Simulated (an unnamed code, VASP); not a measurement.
## Be4InN: VASP beside the unnamed code

```
CELL_PARAMETERS angstrom
3.33633 0.00000 0.00000
0.00000 3.33633 0.00000
0.00000 0.00000 5.54944
ATOMIC_POSITIONS crystal
Be 0.50000 0.00000 0.69755
Be 0.00000 0.50000 0.30245
Be 0.50000 0.00000 0.30245
Be 0.00000 0.50000 0.69755
In 0.00000 0.00000 0.00000
N 0.50000 0.50000 0.50000
```

Change from the starting cell: species swapped into the TlBiF4 type (P4/mmm, No. 123).

Alike in both runs: task single point; functional PBE; k mesh 6 × 6 × 4; occupations gaussian, width 0.1 eV; no spin polarisation.

|  | VASP | unnamed code |
| --- | --- | --- |
| version | VASP 6.6.1 | unnamed code |
| potentials or method | VASP PAW PBE potentials, release 64 (Be, In_d, N) | scalar-relativistic, plane waves, PAW |
| plane-wave cutoff (eV) | 520 | 420 |
| valence electrons in the cell | 26 | 26 |

The unnamed code gave:

| Property | Result |
| --- | --- |
| gap on the k mesh at the Fermi level (eV) | none |
| pressure (GPa) | 6.5 |
| traceless stress, the component that is largest in VASP (GPa) | 9.37 |
| rms of the force components (eV/Å) | 0.392 |

Problem. What did VASP give for the same quantities?

Solution. gap on the k mesh at the Fermi level (eV): none; pressure (GPa): 6.5; traceless stress, the component that is largest in VASP (GPa): 9.39; rms of the force components (eV/Å): 0.390.

Atom by atom the forces differ by 0.002 eV/Å (rms over components). A gap of «none» marks a metal or a gap that the smearing closes.

Run times:

- unnamed code: 2.2 s of wall time on 1 thread of an Arm Neoverse V2, started by `dft run input.yaml --threads 1 --pin off --max-ram 2048MiB --backend cpu --events-out ev --progress --plain --runs-dir out`.

Each time is that of a single run on a host shared with other jobs, which can slow it. A run may also have computed things that aren't shown. The unnamed code was a development build. These times show the scale of the cost.
